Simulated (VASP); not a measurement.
VO2:

```
CELL_PARAMETERS angstrom
4.44629 0.00000 0.00000
0.00000 4.44629 0.00000
0.00000 0.00000 3.00330
ATOMIC_POSITIONS crystal
V 0.50000 0.50000 0.50000
V 0.00000 0.00000 0.00000
O 0.20036 0.79964 0.50000
O 0.79964 0.20036 0.50000
O 0.70036 0.70036 0.00000
O 0.29964 0.29964 0.00000
```

Base run:

```yaml
Program: VASP 6.6.1
Functional: SVWN5
Potentials_or_basis: VASP PAW PBE potentials, release 64 (V_sv, O)
Cutoff: 600 eV
k_mesh: 6 × 6 × 9
Occupations: fermi-dirac, width 0.05 eV
Spin: collinear spin, ferromagnetic start
Starting_moments: "[2.0, 2.0, 0.0, 0.0, 0.0, 0.0] μB"
```

Its results: band gap on the k mesh zero (filled and empty bands overlap); pressure -14.3 GPa; net moment 2.00 μB per cell; site moments V +1.01; O -0.04 μB; largest force 0.308 eV/Å.

**Question.** The run is repeated on the same cell with these changes: functional from SVWN5 to PBE. What comes out?

**Answer.** Band gap on the k mesh zero (filled and empty bands overlap); pressure 0.7 GPa; net moment 2.00 μB per cell; site moments V +1.07; O -0.06 μB; largest force 0.228 eV/Å.

PBE binds less tightly than SVWN5, so the same cell stands under more pressure.

Caveats: semilocal functionals often make such compounds metallic where correlation or magnetic order opens a gap, which also shifts bond lengths; the stress differs along the axes, from -29 to -7 GPa (at least some runs); the PAW data sets were made with another functional, which shifts forces and pressure a little (at least some runs); the stress differs along the axes, from -12 to 7 GPa (at least some runs).

Wall-clock times with 6 atoms in the input: SVWN5 single point, 1.8 min on one MPI rank of Intel Xeon 6975P-C (Granite Rapids); PBE single point, 3 min on one MPI rank of AMD EPYC 9R45 (Zen 5). Launch command: `mpirun -np 1 vasp_std > vasp.out`. Each time covers all that its run computed. The hosts were shared, so the times are rough.
